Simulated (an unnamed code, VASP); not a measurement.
TaN: VASP beside the unnamed code

The input INCAR:

```
SYSTEM = TaN
PREC = Accurate
ENCUT = 600
EDIFF = 1E-7
ISMEAR = 0
SIGMA = 0.1
LREAL = .FALSE.
LASPH = .TRUE.
NELM = 60
ALGO = Normal
ISIF = 3
LWAVE = .FALSE.
LCHARG = .FALSE.
GGA = PE
IBRION = 2
NSW = 90
EDIFFG = -0.04
```

Contents of KPOINTS:

```
regular mesh
0
G
  6 6 6
  0 0 0
```

The input POSCAR:

```
TaN
1.0
   -1.9918827500      2.0403509400      2.0531032100
    1.9918827500     -2.0403509400      2.0531032100
    1.9918827500      2.0403509400     -2.0531032100
Ta N
1 1
Direct
    0.0000000000      0.0000000000      0.0000000000
    0.5000000000      0.0000000000      0.5000000000
```

Input for the unnamed code:

```yaml
crystal:
  lattice:
    - [-1.99188275, 2.04035094, 2.05310321]
    - [1.99188275, -2.04035094, 2.05310321]
    - [1.99188275, 2.04035094, -2.05310321]
  atoms:
    - { symbol: Ta, position: [0.0, 0.0, 0.0] }
    - { symbol: "N", position: [0.5, 0.0, 0.5] }
basis:
  ecutwfc: 420
kpoints:
  mp_grid: { grid: [6, 6, 6] }
hamiltonian:
  xc: pbe
scf:
  occupations: { method: gaussian, width: 0.1 }
  lower_state_search: "off"
output:
  forces: true
  stress: true
  eigenvalues: true
relax:
  adjacent_minimum: "off"
  f_tol: 0.04
  max_steps: 70
  cell: { stress_tol: 0.4 }
```

Alike in both runs: task relaxation of cell and atoms; functional PBE; k mesh 6 × 6 × 6; occupations gaussian, width 0.1 eV; no spin polarisation.

|  | VASP | unnamed code |
| --- | --- | --- |
| version | VASP 6.6.1 | unnamed code |
| potentials or method | VASP PAW PBE potentials, release 64 (Ta_pv, N), cutoff 600 eV | scalar-relativistic, plane waves, PAW |
| valence electrons in the cell | 16 | 18 |

|  | VASP | unnamed code | unnamed code less VASP |
| --- | --- | --- | --- |
| gap on the k mesh at the Fermi level, each at its own relaxed structure (eV) | none | none | - |
| relaxed volume (Å³/atom) | 10.81 | 10.78 | -0.031 |
| relaxed cell length with the largest relative difference (Å) | 3.128 | 3.124 | -0.0034 |

A gap of «none» marks a metal or a gap that the smearing closes. VASP's potentials hold 16 valence electrons a cell and the unnamed code's 18, so a difference there can come from the potentials and not from the codes.

The k mesh is coarse, so the values compare programs but aren't converged. Spin-orbit coupling is off throughout. Noted on VASP's run: the volume moved by over 15 %.

Run times:

|  | VASP | unnamed code |
| --- | --- | --- |
| wall time | not given | 15 s |
| run on | 1 core | 1 thread |
| processor | Intel Xeon 8259CL | Arm Neoverse V1 |
| launch command | `mpirun -np 1 vasp_std > vasp.out` | `dft run input.yaml --threads 1 --pin off --max-ram 2560MiB --backend cpu --events-out ev --progress --plain --runs-dir out` |

Each run was timed once on a host shared with other jobs, which can slow it. The unnamed code's time covers its whole relaxation, of 11 steps. The unnamed code was a development build.
